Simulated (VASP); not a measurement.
# VMo3S8 (P-3m1) in VASP: a series of runs

VMo3S8 is run at these levels: PBE; tasks: single point.

Everything below comes from runs of VASP 6.6.1. Logs are shortened: lines on timing, memory, paths and dates and some standing lists are left out, and cuts for length are marked.

**1. The cell of the first run**

Symmetry: P-3m1, No. 164, trigonal system. The conventional cell has a = 3.190 Å, b = 3.190 Å, c = 27.254 Å, α = 90.00°, β = 90.00°, γ = 120.00°. Within 3.2 Å of V (site symmetry -3m) lie 6 S at 2.35 Å and 6 V at 3.19 Å. Mo (site symmetry 3m) has 6 S at 2.43 Å and 6 Mo at 3.19 Å within 3.2 Å. Within 3.2 Å of Mo (site symmetry -3m) lie 6 S at 2.43 Å and 6 Mo at 3.19 Å. S (site symmetry 3m) has 3 Mo at 2.43 Å and 6 S at 3.19 Å within 3.2 Å. S (site symmetry 3m) has 3 Mo at 2.43 Å and 6 S at 3.19 Å within 3.2 Å. S (site symmetry 3m) has 3 Mo at 2.43 Å and 6 S at 3.19 Å within 3.2 Å. S (site symmetry 3m) has 3 V at 2.35 Å and 6 S at 3.19 Å within 3.2 Å.

**2. Single point, PBE**

File INCAR:

```
ALGO = Normal
EDIFF = 1E-6
ENCUT = 520
GGA = PE
ISIF = 2
ISMEAR = 0
LASPH = T
LCHARG = T
LELF = T
LREAL = F
LVHAR = T
LWAVE = F
NBANDS = 64
NELM = 60
PREC = Accurate
SIGMA = 0.2
```

File KPOINTS:

```
k-points
0
Gamma
  6 6 1
```

File POSCAR:

```
VMo3S8
1.0
    3.1901146296      0.0000000000      0.0000000000
   -1.5950573148      2.7627203102      0.0000000000
    0.0000000000      0.0000000000     27.2541459747
V Mo S
1 3 8
Direct
    0.0000000000      0.0000000000      0.0000000000
    0.0000000000      0.0000000000      0.2489445963
    0.0000000000      0.0000000000      0.5000000000
    0.0000000000      0.0000000000      0.7510554037
    0.6666666667      0.3333333333      0.1908030758
    0.6666666667      0.3333333333      0.4418206086
    0.6666666667      0.3333333333      0.6928720169
    0.6666666667      0.3333333333      0.9462705291
    0.3333333333      0.6666666667      0.0537294709
    0.3333333333      0.6666666667      0.3071279831
    0.3333333333      0.6666666667      0.5581793914
    0.3333333333      0.6666666667      0.8091969242
```

Potentials or basis: VASP PAW PBE potentials, release 64 (V_sv, Mo_sv, S).

Run with:

```sh
cat potpaw_PBE.64/V_sv/POTCAR potpaw_PBE.64/Mo_sv/POTCAR potpaw_PBE.64/S/POTCAR > POTCAR
mpirun -np 1 vasp_std > vasp.out
```

OUTCAR:

```text
EDIFF = 1E-6
   ENCUT = 520
   GGA = PE
   ISIF = 2
   ISMEAR = 0
   LASPH = T
   LREAL = F
   NELM = 60
   PREC = Accurate

 ion  position               nearest neighbor table
   1  0.000  0.000  0.000-   8 2.35   9 2.35   9 2.35   8 2.35   8 2.35   9 2.35
   2  0.000  0.000  0.249-   5 2.43   5 2.43   5 2.43  10 2.43  10 2.43  10 2.43
   3  0.000  0.000  0.500-   6 2.43  11 2.43  11 2.43   6 2.43   6 2.43  11 2.43
   4  0.000  0.000  0.751-  12 2.43  12 2.43  12 2.43   7 2.43   7 2.43   7 2.43
   5  0.667  0.333  0.191-   2 2.43   2 2.43   2 2.43
   6  0.667  0.333  0.442-   3 2.43   3 2.43   3 2.43
   7  0.667  0.333  0.693-   4 2.43   4 2.43   4 2.43
   8  0.667  0.333  0.946-   1 2.35   1 2.35   1 2.35
   9  0.333  0.667  0.054-   1 2.35   1 2.35   1 2.35
  10  0.333  0.667  0.307-   2 2.43   2 2.43   2 2.43
  11  0.333  0.667  0.558-   3 2.43   3 2.43   3 2.43
  12  0.333  0.667  0.809-   4 2.43   4 2.43   4 2.43

  LATTYP: Found a hexagonal cell.
 ALAT       =     3.1901146296
 C/A-ratio  =     8.5433124320

  Lattice vectors:

 A1 = (   3.1901146296,   0.0000000000,   0.0000000000)
 A2 = (  -1.5950573148,   2.7627203102,   0.0000000000)
 A3 = (   0.0000000000,   0.0000000000,  27.2541459747)

Analysis of symmetry for initial positions (statically):
=====================================================================
 Subroutine PRICEL returns:
 Original cell was already a primitive cell.

 Routine SETGRP: Setting up the symmetry group for a
 hexagonal supercell.

 Subroutine GETGRP returns: Found 12 space group operations
 (whereof 12 operations were pure point group operations)
 out of a pool of 24 trial point group operations.

The static configuration has the point symmetry D_3d.

Analysis of symmetry for dynamics (positions and initial velocities):
=====================================================================
 Subroutine PRICEL returns:
 Original cell was already a primitive cell.

 Routine SETGRP: Setting up the symmetry group for a
 hexagonal supercell.

 Subroutine GETGRP returns: Found 12 space group operations
 (whereof 12 operations were pure point group operations)
 out of a pool of 24 trial point group operations.

The dynamic configuration has the point symmetry D_3d.

 Subroutine INISYM returns: Found 12 space group operations
 (whereof 12 operations are pure point group operations),
 and found     1 'primitive' translations

----------------------------------------------------------------------------------------

                                     Primitive cell

  volume of cell :     240.2015

  direct lattice vectors                    reciprocal lattice vectors
     3.190114630  0.000000000  0.000000000     0.313468360  0.180981042  0.000000000
    -1.595057315  2.762720310  0.000000000     0.000000000  0.361962084  0.000000000
     0.000000000  0.000000000 27.254145975     0.000000000  0.000000000  0.036691665

  length of vectors
     3.190114630  3.190114630 27.254145975     0.361962084  0.361962084  0.036691665

  position of ions in fractional coordinates (direct lattice)
     0.000000000  0.000000000  0.000000000
     0.000000000  0.000000000  0.248944596
     0.000000000  0.000000000  0.500000000
     0.000000000  0.000000000  0.751055404
     0.666666667  0.333333333  0.190803076
     0.666666667  0.333333333  0.441820609
     0.666666667  0.333333333  0.692872017
     0.666666667  0.333333333  0.946270529
     0.333333333  0.666666667  0.053729471
     0.333333333  0.666666667  0.307127983
     0.333333333  0.666666667  0.558179391
     0.333333333  0.666666667  0.809196924

  ion indices of the primitive-cell ions
   primitive index   ion index
                 1           1
                 2           2
                 3           3
                 4           4
                 5           5
                 6           6
                 7           7
                 8           8
                 9           9
                10          10
                11          11
                12          12

----------------------------------------------------------------------------------------

 KPOINTS: k-points

Automatic generation of k-mesh.
 Grid dimensions read from file:
 generate k-points for:    6    6    1

 Generating k-lattice:

  Cartesian coordinates                     Fractional coordinates (reciprocal lattice)
     0.052244727  0.030163507  0.000000000     0.166666667  0.000000000  0.000000000
     0.000000000  0.060327014  0.000000000     0.000000000  0.166666667  0.000000000
     0.000000000  0.000000000  0.036691665     0.000000000  0.000000000  1.000000000

  Length of vectors
     0.060327014  0.060327014  0.036691665

  Shift w.r.t. Gamma in fractional coordinates (k-lattice)
     0.000000000  0.000000000  0.000000000

 Subroutine IBZKPT returns following result:
 ===========================================

 Found      7 irreducible k-points:

 Following reciprocal coordinates:
[... 69 lines left out ...]
  ext. energy  EPLUGINS =         0.00000000
  ---------------------------------------------------
  free energy    TOTEN  =       -83.03673611 eV

  energy without entropy =      -82.94538091  energy(sigma->0) =      -82.99105851

 E-fermi :   5.8498     XC(G=0):  -9.9357

 val. band max:        5.7797024371   @ k =   0.0000   0.0000   0.0000
 cond. band min:       5.8764884543   @ k =   0.1667   0.1667   0.0000
 fundamental gap:      0.0967860172
 Fermi energy:         5.8497693193

 k-point     1 :       0.0000    0.0000    0.0000
  band No.  band energies     occupation
      1     -59.0073      2.00000
      2     -55.8388      2.00000
      3     -55.8388      2.00000
      4     -55.8265      2.00000
      5     -32.8378      2.00000
      6     -32.8378      2.00000
[... 55 lines left out ...]
     62       9.1377      0.00000
     63       9.1659      0.00000

 k-point     2 :       0.1667   -0.0000    0.0000
  band No.  band energies     occupation
      1     -59.0036      2.00000
      2     -55.8299      2.00000
      3     -55.8299      2.00000
      4     -55.8175      2.00000
      5     -32.8731      2.00000
      6     -32.8460      2.00000
[... 55 lines left out ...]
     62       8.3221      0.00000
     63       8.4202      0.00000

 k-point     3 :       0.3333    0.0000    0.0000
  band No.  band energies     occupation
      1     -58.9963      2.00000
      2     -55.8118      2.00000
      3     -55.8118      2.00000
      4     -55.7995      2.00000
      5     -32.9429      2.00000
      6     -32.8624      2.00000
[... 55 lines left out ...]
     62       8.9046      0.00000
     63       9.0043      0.00000

 k-point     4 :       0.5000    0.0000    0.0000
  band No.  band energies     occupation
      1     -58.9927      2.00000
      2     -55.8028      2.00000
      3     -55.8028      2.00000
      4     -55.7905      2.00000
      5     -32.9775      2.00000
      6     -32.8706      2.00000
[... 55 lines left out ...]
     62       9.3059      0.00000
     63       9.3334      0.00000

 k-point     5 :       0.1667    0.1667    0.0000
  band No.  band energies     occupation
      1     -58.9981      2.00000
      2     -55.8163      2.00000
      3     -55.8163      2.00000
      4     -55.8040      2.00000
      5     -32.9188      2.00000
      6     -32.8651      2.00000
[... 55 lines left out ...]
     62       8.2870      0.00000
     63       8.2903      0.00000

 k-point     6 :       0.3333    0.1667    0.0000
  band No.  band energies     occupation
      1     -58.9927      2.00000
      2     -55.8028      2.00000
      3     -55.8028      2.00000
      4     -55.7905      2.00000
      5     -32.9595      2.00000
      6     -32.8888      2.00000
[... 55 lines left out ...]
     62       8.3866      0.00000
     63       8.4374      0.00000

 k-point     7 :       0.3333    0.3333    0.0000
  band No.  band energies     occupation
      1     -58.9908      2.00000
      2     -55.7983      2.00000
      3     -55.7983      2.00000
      4     -55.7859      2.00000
      5     -32.9349      2.00000
      6     -32.9349      2.00000
[... 55 lines left out ...]
     62       8.5091      0.00000
     63       9.0458      0.00000
 [bands above 63 left out]

------------------------ aborting loop because EDIFF is reached ----------------------------------------

  FORCE on cell =-STRESS in cart. coord.  units (eV):
  Direction    XX          YY          ZZ          XY          YZ          ZX
  --------------------------------------------------------------------------------------
  -------------------------------------------------------------------------------------
  Total       -0.2958542     -0.2958542     -0.4674054     -0.0000000     -0.0000000      0.0000000
  in kB       -1.9733882     -1.9733882     -3.1176586     -0.0000000     -0.0000000      0.0000000
  external PRESSURE =      -2.3548117 kB  Pullay stress =       0.0000000 kB

 VOLUME and BASIS-vectors are now :
 -----------------------------------------------------------------------------
  energy-cutoff  :      520.00
  volume of cell :      240.20
      direct lattice vectors                 reciprocal lattice vectors
     3.190114630  0.000000000  0.000000000     0.313468360  0.180981042  0.000000000
    -1.595057315  2.762720310  0.000000000     0.000000000  0.361962084  0.000000000
     0.000000000  0.000000000 27.254145975     0.000000000  0.000000000  0.036691665

 POSITION                                       TOTAL-FORCE (eV/Angst)
 -----------------------------------------------------------------------------------
      0.00000      0.00000      0.00000        -0.000000      0.000000     -0.000000
      0.00000      0.00000      6.78477        -0.000000     -0.000000      0.013399
      0.00000      0.00000     13.62707        -0.000000      0.000000     -0.000000
      0.00000      0.00000     20.46937        -0.000000      0.000000     -0.013399
      1.59506      0.92091      5.20017         0.000000     -0.000000      0.022750
      1.59506      0.92091     12.04144        -0.000000      0.000000      0.040189
      1.59506      0.92091     18.88364         0.000000      0.000000      0.047939
      1.59506      0.92091     25.78980        -0.000000      0.000000     -0.014099
     -0.00000      1.84181      1.46435         0.000000     -0.000000      0.014099
     -0.00000      1.84181      8.37051        -0.000000      0.000000     -0.047939
     -0.00000      1.84181     15.21270        -0.000000     -0.000000     -0.040189
     -0.00000      1.84181     22.05397        -0.000000      0.000000     -0.022750
 -----------------------------------------------------------------------------------
    total drift:                               -0.000000      0.000000      0.000000

  FREE ENERGIE OF THE ION-ELECTRON SYSTEM (eV)
  ---------------------------------------------------
  free  energy   TOTEN  =       -83.0367361087 eV

  energy  without entropy=      -82.9453809115  energy(sigma->0) =      -82.99105851
```

Run time: 2.1 min. Hardware: 1 thread of AMD EPYC 9R45 (Zen 5), shared host; peak memory 0.35 GiB.

Results:

| Item | Value |
| --- | --- |
| Free energy | -83.0367 eV |
| Pressure | -0.2 GPa |
| Largest force | 0.048 eV/Å |
| Band gap on the k mesh | zero (an odd number of electrons rules out a gap without spin polarisation) |

Forces on the atoms (eV/Å):
```
V    0.000  0.000  0.000
Mo   0.000  0.000  0.013
Mo   0.000  0.000  0.000
Mo   0.000  0.000 -0.013
S    0.000  0.000  0.023
S    0.000  0.000  0.040
S    0.000  0.000  0.048
S    0.000  0.000 -0.014
S    0.000  0.000  0.014
S    0.000  0.000 -0.048
S    0.000  0.000 -0.040
S    0.000  0.000 -0.023
```

Stress tensor (GPa, compression positive):
```
-0.20  0.00  0.00
 0.00 -0.20  0.00
 0.00  0.00 -0.31
```

Levels at points of the mesh, in eV from the Fermi level:
| k point | band 49 | band 50 | band 51 | band 52 | band 53 | band 54 | band 55 | band 56 |
| --- | --- | --- | --- | --- | --- | --- | --- | --- |
| (0.00, 0.00, 0.00) | -0.50 | -0.20 | -0.20 | -0.09 | -0.09 | -0.08 | -0.08 | -0.07 |
| (0.50, 0.00, 0.00) | -1.45 | -1.43 | -1.36 | -0.82 | 0.87 | 1.19 | 1.19 | 1.21 |

Caveat: the k points lie up to 0.38 Å⁻¹ apart, too coarse for converged energies and pressures of a metal; this functional lacks dispersion, which binds layers or chains, so the pressure and a relaxed spacing across them are unreliable; the run has no spin polarisation.

**3. Single point, PBE**

File INCAR:

```
SYSTEM = VMo3S8
ALGO = Normal
EDIFF = 1E-6
ENCUT = 520
GGA = PE
ISIF = 2
ISMEAR = 0
LASPH = .True.
LCHARG = .False.
LREAL = .False.
LWAVE = .False.
NBANDS = 64
NELM = 100
PREC = Accurate
SIGMA = 0.1
```

File KPOINTS:

```
k-points
0
Gamma
  12 12 2
  0 0 0
```

POSCAR is that of step 2.

Potentials or basis: VASP PAW PBE potentials, release 64 (V_sv, Mo_sv, S).

Run with:

```sh
cat potpaw_PBE.64/V_sv/POTCAR potpaw_PBE.64/Mo_sv/POTCAR potpaw_PBE.64/S/POTCAR > POTCAR
mpirun -np 1 vasp_std > vasp.out
```

Wall time 12 min (1 thread of AMD EPYC 9R45 (Zen 5), shared host); peak memory 0.61 GiB.

It converged, with:

| Item | Value |
| --- | --- |
| Free energy | -82.9068 eV |
| Pressure | -0.1 GPa |
| Largest force | 0.007 eV/Å |
| Band gap on the k mesh | zero (an odd number of electrons rules out a gap without spin polarisation) |

Forces in eV/Å, atoms in the order of the input:
```
V    0.000  0.000  0.000
Mo   0.000  0.000  0.000
Mo   0.000  0.000  0.000
Mo   0.000  0.000  0.000
S    0.000  0.000  0.007
S    0.000  0.000  0.007
S    0.000  0.000  0.007
S    0.000  0.000 -0.001
S    0.000  0.000  0.001
S    0.000  0.000 -0.007
S    0.000  0.000 -0.007
S    0.000  0.000 -0.007
```

Levels at points of the mesh, in eV from the Fermi level:
| k point | band 49 | band 50 | band 51 | band 52 | band 53 | band 54 | band 55 | band 56 |
| --- | --- | --- | --- | --- | --- | --- | --- | --- |
| (0.00, 0.00, 0.00) | -0.63 | -0.23 | -0.23 | -0.22 | -0.22 | -0.21 | -0.21 | -0.13 |
| (0.50, 0.00, 0.00) | -1.58 | -1.57 | -1.26 | -0.75 | 0.94 | 1.08 | 1.08 | 1.08 |
| (0.00, 0.00, 0.50) | -0.59 | -0.23 | -0.23 | -0.22 | -0.22 | -0.21 | -0.21 | -0.13 |
| (0.50, 0.00, 0.50) | -1.58 | -1.57 | -1.26 | -0.75 | 0.94 | 1.08 | 1.08 | 1.08 |

Caveat: this functional lacks dispersion, which binds layers or chains, so the pressure and a relaxed spacing across them are unreliable; the run has no spin polarisation.

**4. Single point, PBE, collinear spin, ferrimagnetic start**

This run uses another cell than the first one, of 21.39 Å³/atom.

File INCAR:

```
PREC     = Accurate       # precision mode
ENCUT    = 520            # plane-wave cutoff, eV
EDIFF    = 1E-6           # SCF threshold, eV
ISMEAR   = 0              # smearing method
SIGMA    = 0.1            # smearing width, eV
LREAL    = F              # projectors in reciprocal space
LASPH    = T              # aspherical terms in the spheres
NELM     = 150            # most SCF steps
ALGO     = Normal         # electronic algorithm
ISIF     = 2              # what is computed and relaxed
LWAVE    = F              # write WAVECAR
LCHARG   = T              # write CHGCAR
ISPIN    = 2              # spin polarisation
MAGMOM   = -2 1 1 1 0 0 0 0 0 0 0 0 # initial moments
LORBIT   = 11             # projections on sites
LMAXMIX  = 4              # l up to which the mixer works
GGA      = PE             # functional
LELF     = T              # ELF
LVHAR    = T            
NBANDS   = 68             # bands
```

File KPOINTS:

```
regular mesh
0
Gamma
  6 6 1
```

File POSCAR:

```
VMo3S8
1.0
    3.4436735200      0.0000000000      0.0000000000
   -1.7218367600      2.9823087500      0.0000000000
    0.0000000000      0.0000000000     24.9952950800
V Mo S
1 3 8
Direct
    0.0000000000      0.0000000000      0.0000000000
    0.0000000000      0.0000000000      0.2500000000
    0.0000000000      0.0000000000      0.5000000000
    0.0000000000      0.0000000000      0.7500000000
    0.6666666700      0.3333333300      0.1901558300
    0.6666666700      0.3333333300      0.4401558300
    0.6666666700      0.3333333300      0.6901558300
    0.6666666700      0.3333333300      0.9401558300
    0.3333333300      0.6666666700      0.0598441700
    0.3333333300      0.6666666700      0.3098441700
    0.3333333300      0.6666666700      0.5598441700
    0.3333333300      0.6666666700      0.8098441700
```

Run with:

```sh
cat potpaw_PBE.64/V_sv/POTCAR potpaw_PBE.64/Mo_sv/POTCAR potpaw_PBE.64/S/POTCAR > POTCAR
mpirun -np 1 vasp_std > vasp.out
```

Wall time 5.8 min (1 thread of Intel Xeon 6975P-C (Granite Rapids), shared host); peak memory 0.6 GiB.

Results (log left out):

```
Free energy                                           : -81.6454 eV
Pressure                                              : -9.3 GPa
Largest force                                         : 1.389 eV/Å
Net moment                                            : -1.05 μB per cell
Site moments                                          : V -1.26; Mo +0.00, -0.00 (each value once); S +0.00, -0.00, +0.13 (each value once) μB
Valence electrons inside the program's atomic spheres : V 11.25; Mo 12.16, 12.17 (each value once); S 3.66, 3.65 (each value once)
```

Forces on the atoms (eV/Å):
```
V    0.000  0.000  0.000
Mo   0.000  0.000 -0.014
Mo   0.000  0.000  0.000
Mo   0.000  0.000  0.014
S    0.000  0.000  0.492
S    0.000  0.000  0.477
S    0.000  0.000  0.479
S    0.000  0.000  1.389
S    0.000  0.000 -1.389
S    0.000  0.000 -0.479
S    0.000  0.000 -0.477
S    0.000  0.000 -0.492
```

Stress tensor (GPa, compression positive):
```
-11.32   0.00   0.00
  0.00 -11.32   0.00
  0.00   0.00  -5.20
```

Levels at points of the mesh, in eV from the Fermi level:
Spin up:
```
           k point  band 47  band 48  band 49  band 50  band 51  band 52  band 53  band 54  band 55  band 56
(0.00, 0.00, 0.00)    -0.78    -0.78    -0.74    -0.74    -0.72    -0.72    -0.26    -0.14    -0.14     0.08
(0.50, 0.00, 0.00)    -1.87    -1.43    -1.43    -1.29    -1.26     0.20     0.37     0.38     0.38     1.05
```
Spin down:
```tsv
k point	band 49	band 50	band 51	band 52	band 53	band 54	band 55	band 56
(0.00, 0.00, 0.00)	-0.74	-0.74	-0.72	-0.72	-0.69	-0.69	-0.37	-0.05
(0.50, 0.00, 0.00)	-1.29	-1.29	-1.26	-0.90	0.00	0.37	0.38	0.38
```

Caveat: the stress differs along the axes, from -11 to -5 GPa; this functional lacks dispersion, which binds layers or chains, so the pressure and a relaxed spacing across them are unreliable; forces of over 1 eV/Å act on the atoms, so gaps and moduli don't describe the material at rest.

**5. Overview**

| spin | cell | k mesh | smearing | gap on the mesh (eV) | pressure (GPa) | largest force (eV/Å) |
| --- | --- | --- | --- | --- | --- | --- |
| off | a = 3.190, b = 3.190, c = 27.254 Å, angles 90.0, 90.0, 120.0°, 12 atoms, atomic positions A | 6 × 6 × 1 | gaussian 0.2 eV | none | -0.2 | 0.05 |
| off | a = 3.190, b = 3.190, c = 27.254 Å, angles 90.0, 90.0, 120.0°, 12 atoms, atomic positions A | 12 × 12 × 2 | gaussian 0.1 eV | none | -0.1 | 0.01 |
| collinear, ferrimagnetic start | a = 3.444, b = 3.444, c = 24.995 Å, angles 90.0, 90.0, 120.0°, 12 atoms, atomic positions B | 6 × 6 × 1 | gaussian 0.1 eV | none | -9.3 | 1.39 |

Alike in all rows: task single point; level PBE; potentials or basis VASP PAW PBE potentials, release 64 (V_sv, Mo_sv, S); cutoff (eV) 520.

Caveats: some runs use coarse meshes; this functional lacks dispersion, which binds layers or chains, so the pressure and a relaxed spacing across them are unreliable; the stress differs along the axes, from -11 to -5 GPa (at least some runs); forces of over 1 eV/Å act on the atoms, so gaps and moduli don't describe the material at rest (at least some runs).

Absolute energies hang on the potentials; compare differences alone.

The gap in the log of VASP goes by the Fermi energy; the results here count the filled bands.